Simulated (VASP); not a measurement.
Set up this calculation in VASP 6.6.1, as the native input.

| Item | Value |
| --- | --- |
| Task | relaxation of cell and atoms |
| Functional | PBEsol |
| Potentials or basis | VASP PAW PBE potentials, release 64 (Tl_d) |
| Cutoff | 500 eV |
| k mesh | 16 × 16 × 16 |
| Occupations | fermi-dirac, width 0.1 eV |
| Spin | no spin polarisation |
| Dipole correction | no |
| Further INCAR settings | ALGO = Normal; EDIFF = 1e-07; IBRION = 2; EDIFFG = -0.005; NSW = 60; ISIF = 3 |

The structure of Tl lies in POSCAR:

```
Tl
1.0
   -1.9263637944      1.9263637944      1.9263637944
    1.9263637944     -1.9263637944      1.9263637944
    1.9263637944      1.9263637944     -1.9263637944
Tl
1
Direct
    0.0000000000      0.0000000000      0.0000000000
```

This isn't the form of Tl at room conditions, which is hcp.

These files were run (other wordings do the same):

INCAR

```
  PREC = Accurate
  ENCUT = 500
  EDIFF = 1E-7
  ISMEAR = -1
  SIGMA = 0.1
  LREAL = False
  LASPH = True
  NELM = 120
  ALGO = Normal
  ISIF = 3
  LWAVE = False
  LCHARG = False
  GGA = PS
  IBRION = 2
  NSW = 60
  EDIFFG = -0.005
  GGA_COMPAT = False
  NELMIN = 4
```

KPOINTS

```
regular mesh
0
Gamma
  16 16 16
```

Potentials or basis: VASP PAW PBE potentials, release 64 (Tl_d).

Launch:

```console
$ cat potpaw_PBE.64/Tl_d/POTCAR > POTCAR
$ mpirun -np 1 vasp_std > vasp.out
```

It gave:

The relaxed volume is 28.56 Å³/atom, the relaxed cell is a = 3.335 Å, b = 3.335 Å, c = 3.335 Å, α = 109.47°, β = 109.47°, γ = 109.47° and the space group after relaxing (to 0.1 Å) is Im-3m (No. 229). The energy gained by relaxing is 0.0 meV/atom, the ionic steps are 2 and the pressure after relaxing is 0.0 GPa. The band gap on the k mesh is zero (an odd number of electrons rules out a gap without spin polarisation).

Caveat: the PAW data sets were made with another functional, which shifts forces and pressure a little; spin-orbit coupling is left out, which moves the levels of the heavy elements.

Wall time 23 s on 1 thread of Intel Xeon 8481C (shared host), peak memory 0.17 GiB.
